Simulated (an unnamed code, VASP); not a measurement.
# One calculation of ReGe2S4, two programs

The input INCAR:

```
PREC = Accurate
ENCUT = 560
EDIFF = 1E-7
ISMEAR = 0
SIGMA = 0.15
LREAL = F
LASPH = T
NELM = 200
ALGO = Normal
ISIF = 3
LWAVE = F
LCHARG = F
ISPIN = 2
MAGMOM = 1 0 0 0 0 0 0
LORBIT = 11
LMAXMIX = 4
GGA = PE
IBRION = 2
NSW = 36
EDIFFG = -0.08
GGA_COMPAT = F
NELMIN = 4
```

KPOINTS

```
regular mesh
0
Gamma
  2 2 3
```

Contents of POSCAR:

```
ReGe2S4
1.0
    3.9019452300     -5.4087922700      0.0000000000
    3.9019452300      5.4087922700      0.0000000000
    0.0000000000      0.0000000000      3.6946862000
Re Ge S
1 2 4
Direct
    0.0000000000      0.0000000000      0.0000000000
    0.5000000000      0.0000000000      0.5000000000
    0.0000000000      0.5000000000      0.5000000000
    0.2291006300      0.7708993700      0.0000000000
    0.7708993700      0.2291006300      0.0000000000
    0.2173306000      0.2173306000      0.5000000000
    0.7826694000      0.7826694000      0.5000000000
```

Input for the unnamed code:

```yaml
crystal:
  lattice:
    - [3.90194523, -5.40879227, 0.0]
    - [3.90194523, 5.40879227, 0.0]
    - [0.0, 0.0, 3.6946862]
  atoms:
    - { symbol: Re, position: [0.0, 0.0, 0.0], spin: 1.0 }
    - { symbol: Ge, position: [0.5, 0.0, 0.5] }
    - { symbol: Ge, position: [0.0, 0.5, 0.5] }
    - { symbol: S, position: [0.22910063, 0.77089937, 0.0] }
    - { symbol: S, position: [0.77089937, 0.22910063, 0.0] }
    - { symbol: S, position: [0.2173306, 0.2173306, 0.5] }
    - { symbol: S, position: [0.7826694, 0.7826694, 0.5] }
basis:
  ecutwfc: 420
kpoints:
  mp_grid: { grid: [2, 2, 3] }
hamiltonian:
  xc: pbe
scf:
  occupations: { method: gaussian, width: 0.15 }
  lower_state_search: "off"
output:
  forces: true
  stress: true
  eigenvalues: true
  populations: true
magnetization:
  spin_polarized: true
relax:
  adjacent_minimum: "off"
  f_tol: 0.08
  max_steps: 16
  cell: { stress_tol: 0.8 }
```

Change from the starting cell: species swapped into the Ca2SnS4 type (Cmmm, No. 65).

Alike in both runs: task relaxation of cell and atoms; functional PBE; k mesh 2 × 2 × 3; occupations gaussian, width 0.15 eV; collinear spin.

|  | VASP | unnamed code |
| --- | --- | --- |
| version | VASP 6.6.1 | unnamed code |
| potentials or method | VASP PAW PBE potentials, release 64 (Re_sv_GW, Ge_d, S) | scalar-relativistic, plane waves, PAW |
| plane-wave cutoff (eV) | 560 | 420 |
| valence electrons in the cell | 67 | 67 |

```tsv
	VASP	unnamed code	unnamed code less VASP
gap on the k mesh at the Fermi level, each at its own relaxed structure (eV)	none	none	-
net moment per atom (μB)	0.00	0.31	+0.307
size of the moment on the site where the two differ most (μB)	0.00	1.31	+1.308
relaxed volume (Å³/atom)	19.99	20.55	+0.561
relaxed length of the cell vector where the two differ most in proportion (Å)	3.454	3.602	+0.1479
```

The net moments are unlike, so the other rows may belong to different states. Site moments also hang on the region over which each program counts them. A gap of «none» marks a metal or a gap that the smearing closes.

The k mesh is coarse, so the values compare programs but aren't converged. Neither program's run includes spin-orbit coupling.

Run times:

- unnamed code: 19 s of wall time on 1 thread of an Intel Xeon 6975P-C (Granite Rapids), started by `dft run input.yaml --threads 1 --pin off --max-ram 2560MiB --backend cpu --events-out ev --progress --plain --runs-dir out`.

Each run was timed once on a host shared with other jobs, which can slow it. The unnamed code's time covers its whole relaxation, of 5 steps. The unnamed code was a development build. These times show the scale of the cost.
